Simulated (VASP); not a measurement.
# MnAs (P1) in VASP: further runs, part 2 of 2

VASP 6.6.1. Earlier steps stand in the parts before.

### 4 Single point, PBEsol+D4, collinear spin, ferromagnetic start

This run uses another cell than the first one, of 17.38 Å³/atom.

Input file INCAR:

```
  PREC = Accurate
  ENCUT = 520
  EDIFF = 1E-7
  ISMEAR = 1
  SIGMA = 0.1
  LREAL = False
  LASPH = True
  NELM = 150
  ALGO = Normal
  ISIF = 2
  LWAVE = False
  LCHARG = True
  ISPIN = 2
  MAGMOM = 5.2 5.2 0 0
  LORBIT = 11
  LMAXMIX = 4
  GGA = PS
  IVDW = 13
  LELF = True
  LVHAR = True
  NBANDS = 30
```

Input file KPOINTS:

```
Automatic mesh
0
Gamma
  5 5 3
```

Input file POSCAR:

```
MnAs
1.0
    3.7135687302      0.0205341099      0.0127211315
   -1.8390048309      3.2398117570      0.0259931781
    0.0195224293      0.0573051915      5.7602685701
Mn As
2 2
Direct
    0.0035600000      0.9985200000      0.9926700000
    0.9923500000      0.9978400000      0.5027600000
    0.3299300000      0.6605100000      0.2478400000
    0.6769000000      0.3376300000      0.7510300000
```

Potentials or basis: VASP PAW PBE potentials, release 64 (Mn_pv, As).

Command:

```
$ cat potpaw_PBE.64/Mn_pv/POTCAR potpaw_PBE.64/As/POTCAR > POTCAR
$ mpirun -np 1 vasp_std > vasp.out
```

OUTCAR:

```text
PREC = Accurate
   ENCUT = 520
   EDIFF = 1E-7
   ISMEAR = 1
   LREAL = False
   LASPH = True
   NELM = 150
   ISIF = 2
   ISPIN = 2
   LORBIT = 11
   GGA = PS
   IVDW = 13

 ion  position               nearest neighbor table
   1  0.004  0.999  0.993-   4 2.55   4 2.57   4 2.58   3 2.58   3 2.61   3 2.63   2 2.82   2 2.94

   2  0.992  0.998  0.503-   4 2.55   4 2.56   3 2.58   3 2.62   3 2.62   4 2.66   1 2.82   1 2.94

   3  0.330  0.661  0.248-   2 2.58   1 2.58   1 2.61   2 2.62   2 2.62   1 2.63
   4  0.677  0.338  0.751-   1 2.55   2 2.55   2 2.56   1 2.57   1 2.58   2 2.66

  LATTYP: Found a triclinic cell.
 ALAT       =     3.7610296173
 B/A-ratio  =     0.9874017669
 C/A-ratio  =     1.5316515093
 COS(alpha) =     0.0068692184
 COS(beta)  =     0.0206056043
 COS(gamma) =     0.5032357344

  Lattice vectors:

 A1 = (  -1.8745638993,  -3.2603458669,  -0.0387143096)
 A2 = (  -3.7135687302,  -0.0205341099,  -0.0127211315)
 A3 = (  -0.0195224293,  -0.0573051915,  -5.7602685701)

Analysis of symmetry for initial positions (statically):
=====================================================================
 Subroutine PRICEL returns:
 Original cell was already a primitive cell.

 Routine SETGRP: Setting up the symmetry group for a
 triclinic supercell.

 Subroutine GETGRP returns: Found  1 space group operations
 (whereof  1 operations were pure point group operations)
 out of a pool of  2 trial point group operations.

The static configuration has the point symmetry C_1 .

Analysis of symmetry for dynamics (positions and initial velocities):
=====================================================================
 Subroutine PRICEL returns:
 Original cell was already a primitive cell.

 Routine SETGRP: Setting up the symmetry group for a
 triclinic supercell.

 Subroutine GETGRP returns: Found  1 space group operations
 (whereof  1 operations were pure point group operations)
 out of a pool of  2 trial point group operations.

The dynamic configuration has the point symmetry C_1 .

Analysis of structural, dynamic, and magnetic symmetry:
=====================================================================
 Subroutine PRICEL returns:
 Original cell was already a primitive cell.

 Routine SETGRP: Setting up the symmetry group for a
 triclinic supercell.

 Subroutine GETGRP returns: Found  1 space group operations
 (whereof  1 operations were pure point group operations)
 out of a pool of  2 trial point group operations.

The overall configuration has the point symmetry C_1 .

 Subroutine INISYM returns: Found  1 space group operations
 (whereof  1 operations are pure point group operations),
 and found     1 'primitive' translations

----------------------------------------------------------------------------------------

                                     Primitive cell

  volume of cell :      69.5132

  direct lattice vectors                    reciprocal lattice vectors
     3.713568730  0.020534110  0.012721131     0.268448378  0.152398028 -0.002425922
    -1.839004831  3.239811757  0.025993178    -0.001691090  0.307724515 -0.003055621
     0.019522429  0.057305191  5.760268570    -0.000585218 -0.001725165  0.173622163

  length of vectors
[... 85 lines left out ...]
   NELM   =    150;   NELMIN=  2; NELMDL= -5     # of ELM steps
   EDIFF  = 0.1E-06   stopping-criterion for ELM
   LREAL  =      F    real-space projection
   EDIFFG = 0.1E-05   stopping-criterion for IOM
   NSW    =      0    number of steps for IOM
   IBRION =     -1    ionic relax: 0-MD 1-quasi-New 2-CG
   NFREE  =      0    steps in history (QN), initial steepest desc. (CG)
   ISIF   =      2    stress and relaxation
   ISYM   =      2    0-nonsym 1-usesym 2-fastsym
   POTIM  = 0.5000    time-step for ionic-motion
   TEBEG  =    0.0;   TEEND  =   0.0 temperature during run
   PSTRESS=    0.0 pullay stress
   NELECT =      36.0000    total number of electrons
   NUPDOWN=      -1.0000    fix difference up-down
   EMIN   =  10.00;   EMAX   =-10.00  energy-range for DOS
   EFERMI =   0.00;   METHOD = LEGACY
   ISMEAR =     1;   SIGMA  =   0.10  broadening in eV -4-tet -1-fermi 0-gaus
   EFERMI_NEDOS =   21; number of points for ismear=-14 and -15
   IALGO  =     38    algorithm
   IMIX   =      4    mixing-type and parameters
     AMIX     =   0.40;   BMIX     =  1.00
     AMIX_MAG =   1.60;   BMIX_MAG =  1.00
  volume/ion in A,a.u.               =      17.38       117.27
  Fermi-wavevector in a.u.,A,eV,Ry     =   1.314680  2.484385 23.516077  1.728383
  Thomas-Fermi vector in A             =   2.444916
   LORBIT       =     11    0 simple, 1 ext, 2 COOP (PROOUT), +10 PAW based schemes
   GGA     = PS    functional components
   LHFCALC =     F    Hartree Fock is set to
   AEXX    =    0.0000 exact exchange contribution
   IVDW    =    13    specifies the selected vdW correction
   LEPSILON=     F    determine dielectric tensor
   LRPA    =     F    only Hartree local field effects (RPA)
 spin polarized calculation
 Methfessel and Paxton  Order N= 1 SIGMA  =   0.10
  energy-cutoff  :      520.00
  volume of cell :       69.51
 maximum number of plane-waves:      1887
   NGX = 13   NGY = 13   NGZ = 21

 number of electron      36.0000000 magnetization      10.4000000

 number of electron      36.0000004 magnetization       6.7093536

 Free energy of the ion-electron system (eV)
  ---------------------------------------------------
  ext. energy  EPLUGINS =         0.00000000
  ---------------------------------------------------
  free energy    TOTEN  =       -30.10964915 eV

  energy without entropy =      -30.10964331  energy(sigma->0) =      -30.10964720

 E-fermi :   6.3517     XC(G=0): -11.1833

 val. band max:        6.3442456382   @ k =   0.2000   0.0000   0.3333
 cond. band min:       6.3529341205   @ k =   0.0000  -0.2000   0.3333
 fundamental gap:      0.0086884823
 Fermi energy:         6.3517259610

 spin component 1

 k-point     1 :       0.0000    0.0000    0.0000
  band No.  band energies     occupation
      1     -43.4822      1.00000
      2     -43.4767      1.00000
      3     -43.4645      1.00000
      4     -43.4610      1.00000
      5     -43.3186      1.00000
      6     -43.2297      1.00000
[... 781 lines left out ...]
     29      14.7005      0.00000
     30      16.4824      0.00000

 [... further k-points ...]

 spin component 2

 k-point     1 :       0.0000    0.0000    0.0000
  band No.  band energies     occupation
      1     -39.9386      1.00000
      2     -39.9214      1.00000
      3     -39.9161      1.00000
      4     -39.9108      1.00000
      5     -39.8880      1.00000
      6     -39.8099      1.00000
[... 781 lines left out ...]
     29      15.3551      0.00000
     30      17.1143      0.00000

 [... further k-points ...]

------------------------ aborting loop because EDIFF is reached ----------------------------------------

  DFT-D4 for vdW energy calculation

  Edisp (eV):   -0.89115

  FORCE on cell =-STRESS in cart. coord.  units (eV):
  Direction    XX          YY          ZZ          XY          YZ          ZX
  --------------------------------------------------------------------------------------
  -------------------------------------------------------------------------------------
  Total      -3.80691    -3.91473    -5.38944    -0.26188    -0.45161    -0.13600
  in kB     -87.74366   -90.22873  -124.21875    -6.03601   -10.40892    -3.13461
  external pressure =     -100.73 kB  Pullay stress =        0.00 kB

 VOLUME and BASIS-vectors are now :
 -----------------------------------------------------------------------------
  energy-cutoff  :      520.00
  volume of cell :       69.51
      direct lattice vectors                 reciprocal lattice vectors
     3.713568730  0.020534110  0.012721131     0.268448378  0.152398028 -0.002425922
    -1.839004831  3.239811757  0.025993178    -0.001691090  0.307724515 -0.003055621
     0.019522429  0.057305191  5.760268570    -0.000585218 -0.001725165  0.173622163

 POSITION                                       TOTAL-FORCE (eV/Angst)
 -----------------------------------------------------------------------------------
     -1.80368      3.29198      5.74405         0.010373     -0.004056      0.324038
      1.85994      3.28200      2.93459         0.186132      0.017328     -0.255211
      0.01538      2.16091      1.44899         0.028923      0.060716     -0.007092
      1.90747      1.15080      4.34352        -0.225428     -0.073987     -0.061735
 -----------------------------------------------------------------------------------
    total drift:                                0.000093      0.000351      0.000835

  FREE ENERGIE OF THE ION-ELECTRON SYSTEM (eV)
  ---------------------------------------------------
  free  energy   TOTEN  =       -31.0007965479 eV

  energy  without entropy=      -31.0007907102  energy(sigma->0) =      -31.00079460

 total charge

# of ion       s       p       d       tot
------------------------------------------
    1        0.280   6.240   5.030  11.550
    2        0.277   6.234   5.026  11.538
    3        1.234   1.487   0.043   2.763
    4        1.230   1.506   0.048   2.784
--------------------------------------------------
tot          3.021  15.466  10.147  28.634

 magnetization (x)

# of ion       s       p       d       tot
------------------------------------------
    1        0.035   0.030   3.270   3.335
    2        0.036   0.028   3.297   3.361
    3        0.015  -0.123   0.008  -0.099
    4        0.013  -0.124   0.009  -0.101
--------------------------------------------------
tot          0.098  -0.188   6.585   6.495
```

It took 82 s on 1 thread of Intel Xeon 6975P-C (Granite Rapids), shared host; peak memory 0.29 GiB.

What came out:

```
Free energy                                           : -31.0008 eV
Pressure                                              : -10.1 GPa
Largest force                                         : 0.324 eV/Å
Net moment                                            : 6.71 μB per cell
Site moments                                          : Mn +3.33, +3.36; As -0.10 μB
Valence electrons inside the program's atomic spheres : Mn 11.55, 11.54; As 2.76, 2.78
Dispersion energy per atom                            : -0.223 eV
```

Forces in eV/Å, atoms in the order of the input:
```
Mn   0.010 -0.004  0.324
Mn   0.186  0.017 -0.255
As   0.029  0.061 -0.007
As  -0.225 -0.074 -0.062
```

Levels at points of the mesh, in eV from the Fermi level:
Spin up:
```tsv
k point	band 19	band 20	band 21	band 22	band 23	band 24
(0.00, 0.00, 0.00)	-0.61	0.54	0.72	1.48	2.73	2.85
```
Spin down:
| k point | band 13 | band 14 | band 15 | band 16 | band 17 | band 18 |
| --- | --- | --- | --- | --- | --- | --- |
| (0.00, 0.00, 0.00) | -0.04 | 0.02 | 0.13 | 0.15 | 0.57 | 0.73 |

Caveat: the k points lie up to 0.39 Å⁻¹ apart; the PAW data sets were made with another functional, which shifts forces and pressure a little; the run started ferromagnetic, and an antiferromagnetic order may lie lower in energy.

### 5 Overview

| cell | gap on the mesh (eV) | pressure (GPa) | moment (μB) | largest force (eV/Å) |
| --- | --- | --- | --- | --- |
| a = 3.707, b = 3.719, c = 5.751 Å, angles 89.2, 89.6, 119.3°, 4 atoms, atomic positions A | none | -10.0 | 6.65 | 0.32 |
| a = 3.707, b = 3.719, c = 5.751 Å, angles 89.2, 89.6, 119.3°, 4 atoms, atomic positions B | none | -10.0 | 6.66 | 0.33 |
| a = 3.714, b = 3.725, c = 5.761 Å, angles 89.2, 89.6, 119.3°, 4 atoms, atomic positions C | none | -10.1 | 6.71 | 0.32 |

Alike in all rows: task single point; level PBEsol+D4; potentials or basis VASP PAW PBE potentials, release 64 (Mn_pv, As); spin collinear, ferromagnetic start; k mesh 5 × 5 × 3; cutoff (eV) 520; smearing methfessel-paxton 0.1 eV.

Caveats: all runs use coarse meshes; the PAW data sets were made with another functional, which shifts forces and pressure a little; the run started ferromagnetic, and an antiferromagnetic order may lie lower in energy.

Total energies depend on the potentials used, so only differences within one code and one set of settings carry meaning.
